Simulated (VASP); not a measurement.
A run of VASP 6.6.1 is set up as follows.

The input INCAR:

```
PREC     = Accurate       # precision mode
ENCUT    = 520            # plane-wave cutoff, eV
EDIFF    = 1E-6           # SCF threshold, eV
ISMEAR   = 0              # smearing method
SIGMA    = 0.05           # smearing width, eV
LREAL    = False          # projectors in reciprocal space
LASPH    = True           # aspherical terms in the spheres
NELM     = 150            # most SCF steps
ALGO     = Normal         # electronic algorithm
ISIF     = 2              # what is computed and relaxed
LWAVE    = False          # write WAVECAR
LCHARG   = True           # write CHGCAR
ISPIN    = 2              # spin polarisation
MAGMOM   = 1 -1 0 0 0 0 0 0 # initial moments
LORBIT   = 11             # projections on sites
LMAXMIX  = 4              # l up to which the mixer works
LDAU     = True           # DFT+U
LDAUTYPE = 2            
LDAUL    = 2 -1           # shell
LDAUU    = 4 0            # U, eV
LDAUJ    = 0 0          
LDAUPRINT= 1            
GGA      = CA             # functional
LELF     = True           # ELF
LVHAR    = True         
NBANDS   = 47             # bands
```

KPOINTS

```
regular mesh
0
Gamma
  3 3 3
```

Contents of POSCAR:

```
TiI3
1.0
    7.1416008900      0.0000000000      0.0000000000
   -3.5708004500      6.1848078000      0.0000000000
    0.0000000000      0.0000000000      6.5101996400
Ti I
2 6
Direct
    0.0000000000      0.0000000000      0.0000000000
    0.0000000000      0.0000000000      0.5000000000
    0.3170500000      0.0000000000      0.2500000000
    0.3170500000      0.3170500000      0.7500000000
    0.0000000000      0.3170500000      0.2500000000
    0.6829500000      0.0000000000      0.7500000000
    0.6829500000      0.6829500000      0.2500000000
    0.0000000000      0.6829500000      0.7500000000
```

Potentials or basis: VASP PAW LDA potentials, release 64 (Ti_sv, I).

The run is started by

```bash
$ cat potpaw_LDA.64/Ti_sv/POTCAR potpaw_LDA.64/I/POTCAR > POTCAR
$ mpirun -np 1 vasp_std > vasp.out
```

Estimate the net moment.

0.00 μB per cell.

What does it give for the site moments?

Ti +0.84, -0.84; I +0.00 μB.

What does it give for the band gap on the k mesh?

1.62 eV.

Predict the pressure.

-0.4 GPa.

Forces in eV/Å, atoms in the order of the input:
```
Ti   0.000  0.000  0.000
Ti   0.000  0.000  0.000
I    0.048  0.000  0.000
I    0.024  0.041  0.000
I   -0.024  0.041  0.000
I   -0.048  0.000  0.000
I   -0.024 -0.041  0.000
I    0.024 -0.041  0.000
```

Caveat: spin-orbit coupling is left out, which moves the levels of the heavy elements. A k mesh can miss the band edges.

Run time: the LDA+U single point behind this (8 atoms in its input) took 2.7 min on one MPI rank of AMD EPYC 9R14 (Zen 4). The host was shared, so the time is rough.
